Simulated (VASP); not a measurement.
# InGaSe in VASP: a series of runs

Runs on InGaSe. Level: PBE. Tasks: single point.

Everything below comes from runs of VASP 6.6.1. Logs are shortened: lines on timing, memory, paths and dates and some standing lists are left out, and cuts for length are marked.

## 1. The cell of the first run

The structure is tetragonal, space group P4/mmm (No. 123). Conventional cell: a = 4.174 Å, b = 4.174 Å, c = 4.936 Å, α = 90.00°, β = 90.00°, γ = 90.00°. In (site symmetry 4/mmm) has 4 Ga at 2.95 Å and 8 Se at 3.85 Å within 3.9 Å. Ga (site symmetry 4/mmm) has 2 Se at 2.47 Å and 4 In at 2.95 Å within 3.3 Å. Se (site symmetry 4/mmm) has 2 Ga at 2.47 Å within 3.3 Å.

The cell was generated, and may not be a known phase.

## 2. Single point, PBE

INCAR reads:

```
PREC = Accurate
ENCUT = 500
EDIFF = 1E-6
ISMEAR = 0
SIGMA = 0.15
LREAL = F
LASPH = T
NELM = 120
ALGO = Normal
ISIF = 2
LWAVE = F
LCHARG = T
GGA = PE
LELF = T
LVHAR = T
NBANDS = 23
GGA_COMPAT = F
```

KPOINTS reads:

```
regular mesh
0
Gamma
  4 4 3
```

POSCAR reads:

```
InGaSe
1.0
    4.1739503755      0.0000000000      0.0000000000
    0.0000000000      4.1739503755      0.0000000000
    0.0000000000      0.0000000000      4.9363262768
In Ga Se
1 1 1
Direct
    0.0000000000      0.0000000000      0.0000000000
    0.5000000000      0.5000000000      0.0000000000
    0.5000000000      0.5000000000      0.5000000000
```

Potentials or basis: VASP PAW PBE potentials, release 64 (In_d, Ga_d, Se).

Run with:

```console
$ cat potpaw_PBE.64/In_d/POTCAR potpaw_PBE.64/Ga_d/POTCAR potpaw_PBE.64/Se/POTCAR > POTCAR
$ mpirun -np 1 vasp_std > vasp.out
```

OUTCAR:

```text
PREC = Accurate
   ENCUT = 500
   EDIFF = 1E-6
   ISMEAR = 0
   LREAL = F
   LASPH = T
   NELM = 120
   ISIF = 2
   GGA = PE

 ion  position               nearest neighbor table
   1  0.000  0.000  0.000-   2 2.95   2 2.95   2 2.95   2 2.95
   2  0.500  0.500  0.000-   3 2.47   3 2.47   1 2.95   1 2.95   1 2.95   1 2.95
   3  0.500  0.500  0.500-   2 2.47   2 2.47

  LATTYP: Found a simple tetragonal cell.
 ALAT       =     4.1739503755
 C/A-ratio  =     1.1826509260

  Lattice vectors:

 A1 = (   4.1739503755,   0.0000000000,   0.0000000000)
 A2 = (   0.0000000000,   4.1739503755,   0.0000000000)
 A3 = (   0.0000000000,   0.0000000000,   4.9363262768)

Analysis of symmetry for initial positions (statically):
=====================================================================
 Subroutine PRICEL returns:
 Original cell was already a primitive cell.

 Routine SETGRP: Setting up the symmetry group for a
 simple tetragonal supercell.

 Subroutine GETGRP returns: Found 16 space group operations
 (whereof 16 operations were pure point group operations)
 out of a pool of 16 trial point group operations.

The static configuration has the point symmetry D_4h.

Analysis of symmetry for dynamics (positions and initial velocities):
=====================================================================
 Subroutine PRICEL returns:
 Original cell was already a primitive cell.

 Routine SETGRP: Setting up the symmetry group for a
 simple tetragonal supercell.

 Subroutine GETGRP returns: Found 16 space group operations
 (whereof 16 operations were pure point group operations)
 out of a pool of 16 trial point group operations.

The dynamic configuration has the point symmetry D_4h.

 Subroutine INISYM returns: Found 16 space group operations
 (whereof 16 operations are pure point group operations),
 and found     1 'primitive' translations

----------------------------------------------------------------------------------------

                                     Primitive cell

  volume of cell :      86.0000

  direct lattice vectors                    reciprocal lattice vectors
     4.173950375  0.000000000  0.000000000     0.239581190  0.000000000  0.000000000
     0.000000000  4.173950375  0.000000000     0.000000000  0.239581190  0.000000000
     0.000000000  0.000000000  4.936326277     0.000000000  0.000000000  0.202579802

  length of vectors
     4.173950375  4.173950375  4.936326277     0.239581190  0.239581190  0.202579802

  position of ions in fractional coordinates (direct lattice)
     0.000000000  0.000000000  0.000000000
[... 66 lines left out ...]
   NELM   =    120;   NELMIN=  2; NELMDL= -5     # of ELM steps
   EDIFF  = 0.1E-05   stopping-criterion for ELM
   LREAL  =      F    real-space projection
   EDIFFG = 0.1E-04   stopping-criterion for IOM
   NSW    =      0    number of steps for IOM
   IBRION =     -1    ionic relax: 0-MD 1-quasi-New 2-CG
   NFREE  =      0    steps in history (QN), initial steepest desc. (CG)
   ISIF   =      2    stress and relaxation
   ISYM   =      2    0-nonsym 1-usesym 2-fastsym
   POTIM  = 0.5000    time-step for ionic-motion
   TEBEG  =    0.0;   TEEND  =   0.0 temperature during run
   PSTRESS=    0.0 pullay stress
   NELECT =      32.0000    total number of electrons
   NUPDOWN=      -1.0000    fix difference up-down
   EMIN   =  10.00;   EMAX   =-10.00  energy-range for DOS
   EFERMI =   0.00;   METHOD = LEGACY
   ISMEAR =     0;   SIGMA  =   0.15  broadening in eV -4-tet -1-fermi 0-gaus
   EFERMI_NEDOS =   21; number of points for ismear=-14 and -15
   IALGO  =     38    algorithm
   IMIX   =      4    mixing-type and parameters
     AMIX     =   0.40;   BMIX     =  1.00
     AMIX_MAG =   1.60;   BMIX_MAG =  1.00
  volume/ion in A,a.u.               =      28.67       193.45
  Fermi-wavevector in a.u.,A,eV,Ry     =   1.177494  2.225141 18.864369  1.386492
  Thomas-Fermi vector in A             =   2.313840
   LORBIT       =      0    0 simple, 1 ext, 2 COOP (PROOUT), +10 PAW based schemes
   GGA     = PE    functional components
   LHFCALC =     F    Hartree Fock is set to
   AEXX    =    0.0000 exact exchange contribution
   IVDW    =     0    specifies the selected vdW correction
   LEPSILON=     F    determine dielectric tensor
   LRPA    =     F    only Hartree local field effects (RPA)
 non-spin polarized calculation
 Gauss-broadening in eV      SIGMA  =   0.15
  energy-cutoff  :      500.00
  volume of cell :       86.00
 maximum number of plane-waves:      2196
   NGX = 15   NGY = 15   NGZ = 19

 number of electron      31.9999984 magnetization

 Free energy of the ion-electron system (eV)
  ---------------------------------------------------
  ext. energy  EPLUGINS =         0.00000000
  ---------------------------------------------------
  free energy    TOTEN  =        -8.66301223 eV

  energy without entropy =       -8.65689393  energy(sigma->0) =       -8.65995308

 E-fermi :   3.3550     XC(G=0):  -9.0185

 val. band max:        3.1691045251   @ k =   0.5000   0.0000   0.3333
 cond. band min:       3.5533956014   @ k =   0.5000   0.2500   0.3333
 fundamental gap:      0.3842910763
 Fermi energy:         3.3550229782

 k-point     1 :       0.0000    0.0000    0.0000
  band No.  band energies     occupation
      1     -11.7862      2.00000
      2     -11.7333      2.00000
      3     -11.6277      2.00000
      4     -11.5464      2.00000
      5     -11.5464      2.00000
      6     -11.1416      2.00000
[... 301 lines left out ...]
     22      11.4930      0.00000
     23      13.3823      0.00000

------------------------ aborting loop because EDIFF is reached ----------------------------------------

  FORCE on cell =-STRESS in cart. coord.  units (eV):
  Direction    XX          YY          ZZ          XY          YZ          ZX
  --------------------------------------------------------------------------------------
  -------------------------------------------------------------------------------------
  Total       -0.0767385     -0.0767385     -0.0177087      0.0000000      0.0000000      0.0000000
  in kB       -1.4296356     -1.4296356     -0.3299135      0.0000000      0.0000000      0.0000000
  external PRESSURE =      -1.0630616 kB  Pullay stress =       0.0000000 kB

 VOLUME and BASIS-vectors are now :
 -----------------------------------------------------------------------------
  energy-cutoff  :      500.00
  volume of cell :       86.00
      direct lattice vectors                 reciprocal lattice vectors
     4.173950375  0.000000000  0.000000000     0.239581190  0.000000000  0.000000000
     0.000000000  4.173950375  0.000000000     0.000000000  0.239581190  0.000000000
     0.000000000  0.000000000  4.936326277     0.000000000  0.000000000  0.202579802

 POSITION                                       TOTAL-FORCE (eV/Angst)
 -----------------------------------------------------------------------------------
      0.00000      0.00000      0.00000         0.000000      0.000000      0.000000
      2.08698      2.08698      0.00000         0.000000      0.000000      0.000000
      2.08698      2.08698      2.46816         0.000000      0.000000      0.000000
 -----------------------------------------------------------------------------------
    total drift:                                0.000000      0.000000     -0.000000

  FREE ENERGIE OF THE ION-ELECTRON SYSTEM (eV)
  ---------------------------------------------------
  free  energy   TOTEN  =        -8.6630122315 eV

  energy  without entropy=       -8.6568939262  energy(sigma->0) =       -8.65995308
```

OSZICAR:

```text
N       E                     dE             d eps       ncg     rms          rms(c)
DAV:   1     0.245392781728E+03    0.24539E+03   -0.14659E+04   559   0.174E+03
DAV:   2     0.189466857321E+02   -0.22645E+03   -0.21545E+03   608   0.420E+02
DAV:   3    -0.793957888653E+01   -0.26886E+02   -0.26216E+02   685   0.135E+02
DAV:   4    -0.900785182055E+01   -0.10683E+01   -0.10662E+01   623   0.287E+01
DAV:   5    -0.905365068207E+01   -0.45799E-01   -0.45792E-01   875   0.548E+00    0.377E+00
DAV:   6    -0.866868242479E+01    0.38497E+00   -0.48024E-01   730   0.111E+01    0.214E+00
DAV:   7    -0.866579304064E+01    0.28894E-02   -0.14260E-01   682   0.230E+00    0.999E-01
DAV:   8    -0.866345570918E+01    0.23373E-02   -0.15423E-02   715   0.130E+00    0.186E-01
DAV:   9    -0.866293036343E+01    0.52535E-03   -0.44226E-03   748   0.768E-01    0.116E-01
DAV:  10    -0.866293973178E+01   -0.93683E-05   -0.79535E-04   661   0.233E-01    0.871E-02
DAV:  11    -0.866301442086E+01   -0.74689E-04   -0.18511E-04   676   0.132E-01    0.117E-02
DAV:  12    -0.866301228197E+01    0.21389E-05   -0.33091E-05   746   0.744E-02    0.659E-03
DAV:  13    -0.866301223153E+01    0.50439E-07   -0.40146E-06   665   0.197E-02
   1 F= -.86630122E+01 E0= -.86599531E+01  d E =-.611831E-02
```

stdout:

```text
POSCAR found type information on POSCAR InGaSe
 POSCAR found :  3 types and       3 ions
 scaLAPACK will be used
 LDA part: xc-table for (Slater+PW92), standard interpolation
 POSCAR, INCAR and KPOINTS ok, starting setup
 FFT: planning ... GRIDC
 FFT: planning ... GRID_SOFT
 FFT: planning ... GRID
 WAVECAR not read
 entering main loop
```

Wall time 54 s (1 thread of Intel Xeon (Emerald Rapids), shared host); peak memory 0.19 GiB.

Results:

* Free energy: -8.6630 eV
* Pressure: -0.1 GPa
* Band gap on the k mesh: zero (bands 16 and 17 overlap by 2.09 eV)

Caveat: the k points lie up to 0.42 Å⁻¹ apart, too coarse for converged energies and pressures of a metal; spin-orbit coupling is left out, which moves the levels of the heavy elements.

## 3. Single point, PBE

INCAR reads:

```
SYSTEM = InGaSe
PREC = Accurate ; ENCUT = 500
EDIFF = 1E-6 ; ISMEAR = 0
SIGMA = 0.15 ; LREAL = .FALSE.
LASPH = .TRUE. ; NELM = 120
ALGO = Normal ; ISIF = 2
LWAVE = .FALSE. ; LCHARG = .TRUE.
GGA = PE ; LELF = .TRUE.
LVHAR = .TRUE. ; NBANDS = 41
GGA_COMPAT = .FALSE.
```

KPOINTS reads:

```
Automatic mesh
0
G
  3 3 3
  0 0 0
```

POSCAR reads:

```
InGaSe
1.0
   -2.9495566502      2.9495566502      4.9669113144
    2.9495566502     -2.9495566502      4.9669113144
    2.9495566502      2.9495566502     -4.9669113144
In Ga Se
2 2 2
Direct
    0.5000000000      0.0000000000      0.5000000000
    0.0000000000      0.5000000000      0.5000000000
    0.0000000000      0.0000000000      0.0000000000
    0.5000000000      0.5000000000      0.0000000000
    0.7505837319      0.7505837319      0.0000000000
    0.2494162681      0.2494162681      0.0000000000
```

Potentials or basis: VASP PAW PBE potentials, release 64 (In_d, Ga_d, Se).

Run with:

```console
$ cat potpaw_PBE.64/In_d/POTCAR potpaw_PBE.64/Ga_d/POTCAR potpaw_PBE.64/Se/POTCAR > POTCAR
$ mpirun -np 1 vasp_std > vasp.out
```

OUTCAR:

```text
SYSTEM = InGaSe
   PREC = Accurate
   ENCUT = 500
   EDIFF = 1E-6
   ISMEAR = 0
   LREAL = .FALSE.
   LASPH = .TRUE.
   NELM = 120
   ISIF = 2
   GGA = PE

 ion  position               nearest neighbor table
   1  0.500  0.000  0.500-   3 2.95   4 2.95   4 2.95   3 2.95
   2  0.000  0.500  0.500-   3 2.95   4 2.95   3 2.95   4 2.95
   3  0.000  0.000  0.000-   5 2.48   6 2.48   1 2.95   2 2.95   2 2.95   1 2.95
   4  0.500  0.500  0.000-   5 2.49   6 2.49   1 2.95   2 2.95   1 2.95   2 2.95
   5  0.751  0.751  0.000-   3 2.48   4 2.49
   6  0.249  0.249  0.000-   3 2.48   4 2.49
[... 450 lines left out ...]
  -------------------------------------------------------------------------------------
  Total       -0.0292595     -0.0292595      0.1085826      0.0000000     -0.0000000      0.0000000
  in kB       -0.2712172     -0.2712172      1.0064938      0.0000000     -0.0000000      0.0000000
  external PRESSURE =       0.1546865 kB  Pullay stress =       0.0000000 kB

 VOLUME and BASIS-vectors are now :
 -----------------------------------------------------------------------------
  energy-cutoff  :      500.00
  volume of cell :      172.85
      direct lattice vectors                 reciprocal lattice vectors
    -2.949556650  2.949556650  4.966911314     0.000000000  0.169517002  0.100666182
     2.949556650 -2.949556650  4.966911314     0.169517002  0.000000000  0.100666182
     2.949556650  2.949556650 -4.966911314     0.169517002  0.169517002  0.000000000

 POSITION                                       TOTAL-FORCE (eV/Angst)
 -----------------------------------------------------------------------------------
      0.00000      2.94956      0.00000         0.000000      0.000000      0.000000
      2.94956      0.00000      0.00000         0.000000      0.000000     -0.000000
      0.00000      0.00000      0.00000         0.000000      0.000000      0.000000
      0.00000      0.00000      4.96691         0.000000      0.000000      0.000000
      0.00000      0.00000      7.45617        -0.000000     -0.000000     -0.003161
      0.00000      0.00000      2.47766        -0.000000     -0.000000      0.003161
 -----------------------------------------------------------------------------------
    total drift:                                0.000000      0.000000      0.000000

  FREE ENERGIE OF THE ION-ELECTRON SYSTEM (eV)
  ---------------------------------------------------
  free  energy   TOTEN  =       -17.7677984631 eV

  energy  without entropy=      -17.7266580468  energy(sigma->0) =      -17.74722825
```

Run time: 52 s. Hardware: 1 thread of Intel Xeon 8481C, shared host; peak memory 0.33 GiB.

What came out:

| Property | Result |
| --- | --- |
| Free energy | -17.7678 eV |
| Pressure | 0.0 GPa |
| Largest force | 0.003 eV/Å |
| Band gap on the k mesh | zero (bands 32 and 33 overlap by 0.32 eV) |

Forces on the atoms (eV/Å):
```
In   0.000  0.000  0.000
In   0.000  0.000  0.000
Ga   0.000  0.000  0.000
Ga   0.000  0.000  0.000
Se   0.000  0.000 -0.003
Se   0.000  0.000  0.003
```

Stress tensor (GPa, compression positive):
```
-0.03  0.00  0.00
 0.00 -0.03  0.00
 0.00  0.00  0.10
```

Caveat: the k points lie up to 0.41 Å⁻¹ apart; spin-orbit coupling is left out, which moves the levels of the heavy elements.

The gap in the log of VASP goes by the Fermi energy; the results here count the filled bands.